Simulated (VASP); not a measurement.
SnH2, 9 atoms in the cell. It takes space group Fm-3m (No. 225, cubic). Conventional cell: a = 8.600 Å, b = 8.600 Å, c = 8.600 Å, α = 90.00°, β = 90.00°, γ = 90.00°. Within 4.0 Å of Sn (site symmetry m-3m) lie 12 H at 3.04 Å and 8 Sn at 3.72 Å. Sn (site symmetry -43m) has 6 H at 2.15 Å within 2.8 Å. H (site symmetry mmm) has 2 Sn at 2.15 Å within 2.8 Å. 

```yaml
Program: VASP 6.6.1
Task: relaxation of cell and atoms
Functional: PBE
Potentials_or_basis: VASP PAW PBE potentials, release 64 (Sn_d, H)
Cutoff: 600 eV
k_mesh: 4 × 4 × 4
Occupations: gaussian, width 0.1 eV
Spin: no spin polarisation
Dipole_correction: no
Further_INCAR_settings: ALGO = Normal; EDIFF = 1e-06; IBRION = 2; EDIFFG = -0.04; NSW = 90; ISIF = 3
```

Potentials or basis: VASP PAW PBE potentials, release 64 (Sn_d, H).

Launch:

```sh
$ cat potpaw_PBE.64/Sn_d/POTCAR potpaw_PBE.64/H/POTCAR > POTCAR
$ mpirun -np 1 vasp_std > vasp.out
```

Hardware: 1 thread of Oxide Virtual Turin-like Processor, on a shared host.

How long does it take, and how much memory?

Run time: 4.1 min on 1 thread of Oxide Virtual Turin-like Processor (shared host), peak memory 0.33 GiB. Counts: scf iterations 36, k points 8, ion steps 3.
